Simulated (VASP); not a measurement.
Set up this calculation in VASP 6.6.1, as the native input.

```yaml
Task: single point
Functional: PBEsol
Potentials_or_basis: VASP PAW PBE potentials, release 64 (Sc_sv, Pt)
Cutoff: 520 eV
k_mesh: 10 × 10 × 10
Occupations: gaussian, width 0.1 eV
Spin: no spin polarisation
Dipole_correction: no
Further_INCAR_settings: ALGO = Fast; EDIFF = 1e-07; NBANDS = 18
```

The structure of ScPt lies in POSCAR:

```
ScPt
1.0
    3.2508822450      0.0354265446      0.0191802370
    0.0354265446      3.2379174863     -0.0026904516
    0.0191802370     -0.0026904516      3.2637264615
Sc Pt
1 1
Direct
    0.5123731138      0.4911545479      0.5781365339
    0.0250123417     -0.0508557917     -0.0013155862
```

This cell differs from its parent crystal: atoms moved at random and the cell strained at random.

The input as run:

INCAR

```
SYSTEM = ScPt
ALGO = Fast
EDIFF = 1E-7
ENCUT = 520
GGA = PS
ISIF = 2
ISMEAR = 0
LASPH = .TRUE.
LCHARG = .FALSE.
LREAL = .FALSE.
LWAVE = .FALSE.
NBANDS = 18
NELM = 80
PREC = Accurate
SIGMA = 0.1
```

KPOINTS

```
k-points
0
G
  10 10 10
  0 0 0
```

Potentials or basis: VASP PAW PBE potentials, release 64 (Sc_sv, Pt).

Run with:

```console
$ cat potpaw_PBE.64/Sc_sv/POTCAR potpaw_PBE.64/Pt/POTCAR > POTCAR
$ mpirun -np 1 vasp_std > vasp.out
```

It gave:

```
Pressure      : 6.0 GPa
Largest force : 1.374 eV/Å
```

Caveat: the cell differs from its parent crystal (atoms moved at random and the cell strained at random); the PAW data sets were made with another functional, which shifts forces and pressure a little.

It took 2.7 min on 1 thread of Intel(R) Xeon(R) Platinum 8259CL CPU @ 2.50GHz (Skylake/Cascade Lake) (shared host), peak memory 0.41 GiB.
